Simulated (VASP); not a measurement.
Set up this calculation in VASP 6.6.1, as the native input.

- Task: single point
- Functional: PBE
- Dispersion: D3(BJ)
- Potentials or basis: VASP PAW PBE potentials, release 64 (O)
- Cutoff: 520 eV
- k mesh: 1 × 1 × 1
- Occupations: gaussian, width 0.01 eV
- Spin: collinear spin, ferromagnetic start
- Starting moments: [1.0, 1.0] μB
- Dipole correction: no
- Further INCAR settings: ALGO = Normal; EDIFF = 1e-06; NBANDS = 17

The structure of O2 lies in POSCAR:

```
O
1.0
   10.0000000000      0.0000000000      0.0000000000
    0.0000000000     10.5000000000      0.0000000000
    0.0000000000      0.0000000000     11.0000000000
O
2
Direct
    0.5000000000      0.5000000000      0.4445862853
    0.5000000000      0.5000000000      0.5554137147
```

The input as run:

INCAR

```
SYSTEM = O
  PREC = Accurate
  ENCUT = 520
  EDIFF = 1E-6
  ISMEAR = 0
  SIGMA = 0.01
  LREAL = .False.
  LASPH = .True.
  NELM = 150
  ALGO = Normal
  ISIF = 2
  LWAVE = .False.
  LCHARG = .False.
  ISPIN = 2
  MAGMOM = 1 1
  LORBIT = 11
  GGA = PE
  IVDW = 12
  NBANDS = 17
```

KPOINTS

```
Automatic mesh
0
Gamma
  1 1 1
  0 0 0
```

Potentials or basis: VASP PAW PBE potentials, release 64 (O).

Run with:

```console
$ cat potpaw_PBE.64/O/POTCAR > POTCAR
$ mpirun -np 1 vasp_gam > vasp.out
```

Results of the run:

```json
{
 "Largest force": "1.071 eV/Å",
 "Gap between the frontier levels": "2.31 eV",
 "Net moment": "2.00 μB per cell",
 "Site moments": "O +0.81 μB",
 "Valence electrons inside the program's atomic spheres": "O 4.91",
 "Dispersion energy per atom": "-0.004 eV"
}
```

Caveat: the standard files for N, O and F lose accuracy on very short bonds.

Wall time 110 s on 1 thread of Intel(R) Xeon(R) 6975P-C (Granite Rapids), with other jobs on the host, peak memory 1.2 GiB.
